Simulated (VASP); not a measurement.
Wanted: the native input for a VASP 6.6.1 run.

* Task: single point
* Functional: PBE
* Potentials or basis: VASP PAW PBE potentials, release 64 (Ge_d, Ti_sv, N)
* Cutoff: 520 eV
* k mesh: 2 × 2 × 2
* Occupations: methfessel-paxton, width 0.1 eV
* Spin: no spin polarisation
* Dipole correction: no
* Further INCAR settings: LREAL = Auto; ALGO = Normal; EDIFF = 1e-06; NBANDS = 152

The structure of Ti14GeN16 (a cell with a defect) lies in POSCAR:

```
Ti14GeN16
1.0
   -4.2465873400      4.2465873400      4.2465873400
    4.2465873400     -4.2465873400      4.2465873400
    4.2465873400      4.2465873400     -4.2465873400
Ge Ti N
1 14 16
Direct
    0.0615460700      0.2485811800      0.0605870400
   -0.0052039700      0.2485834500      0.7048131000
    0.0114156200      0.5098481500      0.5007510700
    0.0121637000      0.7546062900      0.2530369500
    0.2405681600     -0.0128196200      0.7489802300
    0.2692045200      0.2485004600      0.5005359500
    0.2542001200      0.7546841400      0.0111396400
    0.5051376800     -0.0128665200      0.5040522000
    0.5016826500      0.2485680600      0.2681494200
    0.5019417200      0.5098846400      0.0103434400
    0.5060838500      0.7424289300      0.7469559200
    0.7501422900     -0.0127524700      0.2394611200
    0.7058949700      0.2484863500     -0.0062434100
    0.7665743900      0.5099614800      0.7654455800
    0.7480801100      0.7425108300      0.5050266000
    0.0002664800     -0.0044491100      0.4953761400
   -0.0072621900      0.2485390700      0.2683911900
    0.0017282600      0.4845354400      0.0006634300
    0.0015717100      0.7430173400      0.7482592700
    0.2551748000     -0.0037354100      0.2540693500
    0.2694728000      0.2485341100     -0.0084117600
    0.2532720300      0.5015499400      0.7483619200
    0.2548656900      0.7539934700      0.5058983000
    0.4964530600     -0.0044578100     -0.0008135100
    0.4957342100      0.2485400100      0.7460201600
    0.5074486500      0.5008290800      0.5063456700
    0.5071014300      0.7540756000      0.2537854000
    0.7657182700      0.0125535100      0.7646733900
    0.7470798400      0.2485274400      0.4945920400
    0.7494613100      0.5015432700      0.2521832800
    0.7494193200      0.7431053400      0.0004563900
```

One way to write it, as run:

INCAR

```
ALGO     = Normal         # electronic algorithm
EDIFF    = 1E-6           # SCF threshold, eV
ENCUT    = 520            # plane-wave cutoff, eV
GGA      = PE             # functional
GGA_COMPAT= F            
ISIF     = 2              # what is computed and relaxed
ISMEAR   = 1              # smearing method
LASPH    = T              # aspherical terms in the spheres
LCHARG   = F              # write CHGCAR
LREAL    = Auto         
LWAVE    = F              # write WAVECAR
NBANDS   = 152            # bands
NELM     = 120            # most SCF steps
PREC     = Accurate       # precision mode
SIGMA    = 0.1            # smearing width, eV
```

KPOINTS

```
k-points
0
Gamma
  2 2 2
```

Potentials or basis: VASP PAW PBE potentials, release 64 (Ge_d, Ti_sv, N).

Command:

```console
$ cat potpaw_PBE.64/Ge_d/POTCAR potpaw_PBE.64/Ti_sv/POTCAR potpaw_PBE.64/N/POTCAR > POTCAR
$ mpirun -np 1 vasp_std > vasp.out
```

It gave:

```yaml
Pressure: 4.2 GPa
Largest_force: 0.528 eV/Å
Band_gap_on_the_k_mesh: 0.05 eV
```

Caveat: the k points lie up to 0.52 Å⁻¹ apart.

Wall time 14 min on 1 thread of Intel(R) Xeon(R) 6975P-C (Granite Rapids), with other jobs on the host, peak memory 0.56 GiB.
